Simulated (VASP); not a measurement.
# RbAg4 (P-3m1) in VASP: single point with PBE

Aim: the single point of RbAg4 with PBE.

Everything below comes from runs of VASP 6.6.1. Logs are shortened: lines on timing, memory, paths and dates and some standing lists are left out, and cuts for length are marked.

## (1) The cell of the first run

The structure is trigonal, space group P-3m1 (No. 164). The conventional cell has a = 3.109 Å, b = 3.109 Å, c = 13.038 Å, α = 90.00°, β = 90.00°, γ = 120.00°. Rb (site symmetry -3m) has 6 Rb at 3.11 Å and 6 Ag at 3.52 Å within 4.1 Å. Ag (site symmetry 3m) has 9 Ag at 2.96 to 3.11 Å and 3 Rb at 3.52 Å within 3.9 Å. Within 3.8 Å of Ag (site symmetry 3m) lie 12 Ag at 2.90 to 3.11 Å.

The cell was generated, and may not be a known phase.

## (2) Single point, PBE

File INCAR:

```
SYSTEM = RbAg4
PREC = Accurate ; ENCUT = 500
EDIFF = 1E-6 ; ISMEAR = 0
SIGMA = 0.2 ; LREAL = .False.
LASPH = .True. ; NELM = 120
ALGO = Normal ; ISIF = 2
LWAVE = .False. ; LCHARG = .False.
GGA = PE ; NBANDS = 34
GGA_COMPAT = .False.
```

File KPOINTS:

```
Automatic mesh
0
Gamma
  5 5 2
  0 0 0
```

File POSCAR:

```
RbAg4
1.0
    3.1090397261      0.0000000000      0.0000000000
   -1.5545198630      2.6925073842      0.0000000000
    0.0000000000      0.0000000000     13.0381522638
Rb Ag
1 4
Direct
    0.0000000000      0.0000000000      0.0000000000
    0.3333333333      0.6666666667      0.7676699375
    0.3333333333      0.6666666667      0.4124158175
    0.6666666667      0.3333333333      0.2323300625
    0.6666666667      0.3333333333      0.5875841825
```

Potentials or basis: VASP PAW PBE potentials, release 64 (Rb_sv, Ag).

On the command line:

```bash
$ cat potpaw_PBE.64/Rb_sv/POTCAR potpaw_PBE.64/Ag/POTCAR > POTCAR
$ mpirun -np 1 vasp_std > vasp.out
```

OUTCAR:

```text
SYSTEM = RbAg4
   PREC = Accurate
   ENCUT = 500
   EDIFF = 1E-6
   ISMEAR = 0
   LREAL = .False.
   LASPH = .True.
   NELM = 120
   ISIF = 2
   GGA = PE

 ion  position               nearest neighbor table
   1  0.000  0.000  0.000-   2 3.52   4 3.52   2 3.52   4 3.52   4 3.52   2 3.52   4 4.70   2 4.70
                             2 4.70   4 4.70   2 4.70   4 4.70
   2  0.333  0.667  0.768-   5 2.96   5 2.96   5 2.96   1 3.52   1 3.52   1 3.52   1 4.70   1 4.70
                             1 4.70
   3  0.333  0.667  0.412-   5 2.90   5 2.90   5 2.90   4 2.96   4 2.96   4 2.96
   4  0.667  0.333  0.232-   3 2.96   3 2.96   3 2.96   1 3.52   1 3.52   1 3.52   1 4.70   1 4.70
                             1 4.70
   5  0.667  0.333  0.588-   3 2.90   3 2.90   3 2.90   2 2.96   2 2.96   2 2.96

  LATTYP: Found a hexagonal cell.
 ALAT       =     3.1090397261
 C/A-ratio  =     4.1936267827

  Lattice vectors:

 A1 = (   3.1090397261,   0.0000000000,   0.0000000000)
 A2 = (  -1.5545198630,   2.6925073842,   0.0000000000)
 A3 = (   0.0000000000,   0.0000000000,  13.0381522638)

Analysis of symmetry for initial positions (statically):
=====================================================================
 Subroutine PRICEL returns:
 Original cell was already a primitive cell.

 Routine SETGRP: Setting up the symmetry group for a
 hexagonal supercell.

 Subroutine GETGRP returns: Found 12 space group operations
 (whereof 12 operations were pure point group operations)
 out of a pool of 24 trial point group operations.

The static configuration has the point symmetry D_3d.

Analysis of symmetry for dynamics (positions and initial velocities):
=====================================================================
 Subroutine PRICEL returns:
 Original cell was already a primitive cell.

 Routine SETGRP: Setting up the symmetry group for a
 hexagonal supercell.

 Subroutine GETGRP returns: Found 12 space group operations
 (whereof 12 operations were pure point group operations)
 out of a pool of 24 trial point group operations.

The dynamic configuration has the point symmetry D_3d.

 Subroutine INISYM returns: Found 12 space group operations
 (whereof 12 operations are pure point group operations),
 and found     1 'primitive' translations

----------------------------------------------------------------------------------------

                                     Primitive cell

  volume of cell :     109.1438

  direct lattice vectors                    reciprocal lattice vectors
     3.109039726  0.000000000  0.000000000     0.321642722  0.185700512  0.000000000
    -1.554519863  2.692507384  0.000000000     0.000000000  0.371401024  0.000000000
     0.000000000  0.000000000 13.038152264     0.000000000  0.000000000  0.076697984

  length of vectors
     3.109039726  3.109039726 13.038152264     0.371401024  0.371401024  0.076697984

  position of ions in fractional coordinates (direct lattice)
     0.000000000  0.000000000  0.000000000
     0.333333333  0.666666667  0.767669938
     0.333333333  0.666666667  0.412415817
     0.666666667  0.333333333  0.232330062
     0.666666667  0.333333333  0.587584183

  ion indices of the primitive-cell ions
   primitive index   ion index
                 1           1
                 2           2
                 3           3
                 4           4
                 5           5

----------------------------------------------------------------------------------------

 KPOINTS: Automatic mesh

Automatic generation of k-mesh.
 Grid dimensions read from file:
 generate k-points for:    5    5    2

 Generating k-lattice:

  Cartesian coordinates                     Fractional coordinates (reciprocal lattice)
     0.064328544  0.037140102  0.000000000     0.200000000 -0.000000000  0.000000000
     0.000000000  0.074280205  0.000000000     0.000000000  0.200000000  0.000000000
     0.000000000  0.000000000  0.038348992     0.000000000  0.000000000  0.500000000

  Length of vectors
     0.074280205  0.074280205  0.038348992

  Shift w.r.t. Gamma in fractional coordinates (k-lattice)
     0.000000000  0.000000000  0.000000000

 Subroutine IBZKPT returns following result:
 ===========================================

 Found     10 irreducible k-points:

 Following reciprocal coordinates:
            Coordinates               Weight
  0.000000  0.000000  0.000000      1.000000
  0.200000  0.000000  0.000000      6.000000
  0.400000 -0.000000  0.000000      6.000000
  0.200000  0.200000  0.000000      6.000000
  0.400000  0.200000  0.000000      6.000000
  0.000000  0.000000  0.500000      1.000000
  0.200000  0.000000  0.500000      6.000000
  0.400000 -0.000000  0.500000      6.000000
  0.200000  0.200000  0.500000      6.000000
  0.400000  0.200000  0.500000      6.000000
   k-points           NKPTS =     10   k-points in BZ     NKDIM =     10   number of bands    NBANDS=     34
   number of dos      NEDOS =    301   number of ions     NIONS =      5
   total plane-waves  NPLWV =  55296
   dimension x,y,z NGX =    24 NGY =   24 NGZ =   96
   dimension x,y,z NGXF=    48 NGYF=   48 NGZF=  192
   ions per type =               1   4
   NGX,Y,Z   is equivalent  to a cutoff of  12.83, 12.83, 12.24 a.u.
   NGXF,Y,Z  is equivalent  to a cutoff of  25.67, 25.67, 24.48 a.u.
 SYSTEM =  RbAg4
   PREC   = accura    normal or accurate (medium, high low for compatibility)
   ISTART =      0    job   : 0-new  1-cont  2-samecut
   ICHARG =      2    charge: 1-file 2-atom 10-const
   ISPIN  =      1    spin polarized calculation?
   LNONCOLLINEAR =      F non collinear calculations
   LSORBIT =      F    spin-orbit coupling
   LASPH  =      T    aspherical Exc in radial PAW
   ENCUT  =  500.0 eV  36.75 Ry    6.06 a.u.   5.67  5.67 23.77*2*pi/ulx,y,z
   NELM   =    120;   NELMIN=  2; NELMDL= -5     # of ELM steps
   EDIFF  = 0.1E-05   stopping-criterion for ELM
   LREAL  =      F    real-space projection
   EDIFFG = 0.1E-04   stopping-criterion for IOM
   NSW    =      0    number of steps for IOM
   IBRION =     -1    ionic relax: 0-MD 1-quasi-New 2-CG
   NFREE  =      0    steps in history (QN), initial steepest desc. (CG)
   ISIF   =      2    stress and relaxation
   ISYM   =      2    0-nonsym 1-usesym 2-fastsym
   POTIM  = 0.5000    time-step for ionic-motion
   TEBEG  =    0.0;   TEEND  =   0.0 temperature during run
   PSTRESS=    0.0 pullay stress
   NELECT =      53.0000    total number of electrons
   NUPDOWN=      -1.0000    fix difference up-down
   EMIN   =  10.00;   EMAX   =-10.00  energy-range for DOS
   EFERMI =   0.00;   METHOD = LEGACY
   ISMEAR =     0;   SIGMA  =   0.20  broadening in eV -4-tet -1-fermi 0-gaus
   EFERMI_NEDOS =   21; number of points for ismear=-14 and -15
   IALGO  =     38    algorithm
   IMIX   =      4    mixing-type and parameters
     AMIX     =   0.40;   BMIX     =  1.00
     AMIX_MAG =   1.60;   BMIX_MAG =  1.00
  volume/ion in A,a.u.               =      21.83       147.31
  Fermi-wavevector in a.u.,A,eV,Ry     =   1.286768  2.431640 22.528157  1.655773
  Thomas-Fermi vector in A             =   2.418823
   LORBIT       =      0    0 simple, 1 ext, 2 COOP (PROOUT), +10 PAW based schemes
   GGA     = PE    functional components
   LHFCALC =     F    Hartree Fock is set to
   AEXX    =    0.0000 exact exchange contribution
   IVDW    =     0    specifies the selected vdW correction
   LEPSILON=     F    determine dielectric tensor
   LRPA    =     F    only Hartree local field effects (RPA)
 non-spin polarized calculation
 Gauss-broadening in eV      SIGMA  =   0.20
  energy-cutoff  :      500.00
  volume of cell :      109.14
 maximum number of plane-waves:      2796
 NGX is ok and might be reduce to    24

 number of electron      53.0000007 magnetization

 Free energy of the ion-electron system (eV)
  ---------------------------------------------------
  ext. energy  EPLUGINS =         0.00000000
  ---------------------------------------------------
  free energy    TOTEN  =       -10.40703097 eV

  energy without entropy =      -10.38384749  energy(sigma->0) =      -10.39543923

 E-fermi :   5.9011     XC(G=0): -10.7007

 val. band max:        5.7344198914   @ k =   0.4000  -0.0000   0.0000
 cond. band min:       5.9041127323   @ k =   0.2000   0.0000   0.0000
 fundamental gap:      0.1696928408
 Fermi energy:         5.9011352734

 k-point     1 :       0.0000    0.0000    0.0000
  band No.  band energies     occupation
      1     -24.1458      2.00000
      2      -8.0223      2.00000
      3      -6.3432      2.00000
      4      -6.3432      2.00000
      5      -0.6904      2.00000
      6       0.2514      2.00000
[... 26 lines left out ...]
     33      11.7742      0.00000
     34      13.4376      0.00000

 k-point     2 :       0.2000    0.0000    0.0000
  band No.  band energies     occupation
      1     -23.9152      2.00000
      2      -7.7558      2.00000
      3      -7.7166      2.00000
      4      -6.6347      2.00000
      5       0.0953      2.00000
      6       0.6265      2.00000
[... 26 lines left out ...]
     33      12.5782      0.00000
     34      13.7668      0.00000

 k-point     3 :       0.4000   -0.0000    0.0000
  band No.  band energies     occupation
      1     -23.5052      2.00000
      2      -9.5217      2.00000
      3      -7.2764      2.00000
      4      -7.0616      2.00000
      5       0.3728      2.00000
      6       0.4023      2.00000
[... 26 lines left out ...]
     33      11.0287      0.00000
     34      11.1947      0.00000
[... 186 lines left out ...]
 k-point     9 :       0.2000    0.2000    0.5000
  band No.  band energies     occupation
      1     -23.5888      2.00000
      2      -8.9011      2.00000
      3      -7.4252      2.00000
      4      -7.3752      2.00000
      5       0.6964      2.00000
      6       0.6995      2.00000
[... 26 lines left out ...]
     33      12.0972      0.00000
     34      12.4377      0.00000

 k-point    10 :       0.4000    0.2000    0.5000
  band No.  band energies     occupation
      1     -23.3712      2.00000
      2      -9.4570      2.00000
      3      -8.0406      2.00000
      4      -7.1202      2.00000
      5       0.5235      2.00000
      6       0.6101      2.00000
[... 26 lines left out ...]
     33      10.8412      0.00000
     34      10.8485      0.00000

------------------------ aborting loop because EDIFF is reached ----------------------------------------

  FORCE on cell =-STRESS in cart. coord.  units (eV):
  Direction    XX          YY          ZZ          XY          YZ          ZX
  --------------------------------------------------------------------------------------
  -------------------------------------------------------------------------------------
  Total        0.0162155      0.0162155      0.0805592      0.0000000      0.0000000      0.0000000
  in kB        0.2380351      0.2380351      1.1825695      0.0000000      0.0000000      0.0000000
  external PRESSURE =       0.5528799 kB  Pullay stress =       0.0000000 kB

 VOLUME and BASIS-vectors are now :
 -----------------------------------------------------------------------------
  energy-cutoff  :      500.00
  volume of cell :      109.14
      direct lattice vectors                 reciprocal lattice vectors
     3.109039726  0.000000000  0.000000000     0.321642722  0.185700512  0.000000000
    -1.554519863  2.692507384  0.000000000     0.000000000  0.371401024  0.000000000
     0.000000000  0.000000000 13.038152264     0.000000000  0.000000000  0.076697984

 POSITION                                       TOTAL-FORCE (eV/Angst)
 -----------------------------------------------------------------------------------
      0.00000      0.00000      0.00000         0.000000      0.000000      0.000000
     -0.00000      1.79500     10.00900         0.000000      0.000000     -0.011251
     -0.00000      1.79500      5.37714        -0.000000      0.000000     -0.008345
      1.55452      0.89750      3.02915         0.000000     -0.000000      0.011251
      1.55452      0.89750      7.66101         0.000000      0.000000      0.008345
 -----------------------------------------------------------------------------------
    total drift:                                0.000000     -0.000000      0.000000

  FREE ENERGIE OF THE ION-ELECTRON SYSTEM (eV)
  ---------------------------------------------------
  free  energy   TOTEN  =       -10.4070309730 eV

  energy  without entropy=      -10.3838474906  energy(sigma->0) =      -10.39543923
```

It took 36 s on 1 thread of Intel Xeon 8481C, shared host; peak memory 0.22 GiB.

Results:

* Free energy: -10.4070 eV
* Pressure: 0.1 GPa
* Largest force: 0.011 eV/Å
* Band gap on the k mesh: zero (an odd number of electrons rules out a gap without spin polarisation)

Forces on the atoms (eV/Å):
```
Rb   0.000  0.000  0.000
Ag   0.000  0.000 -0.011
Ag   0.000  0.000 -0.008
Ag   0.000  0.000  0.011
Ag   0.000  0.000  0.008
```

Caveat: the k points lie up to 0.47 Å⁻¹ apart, too coarse for converged energies and pressures of a metal.

The gap in the log of VASP goes by the Fermi energy; the results here count the filled bands.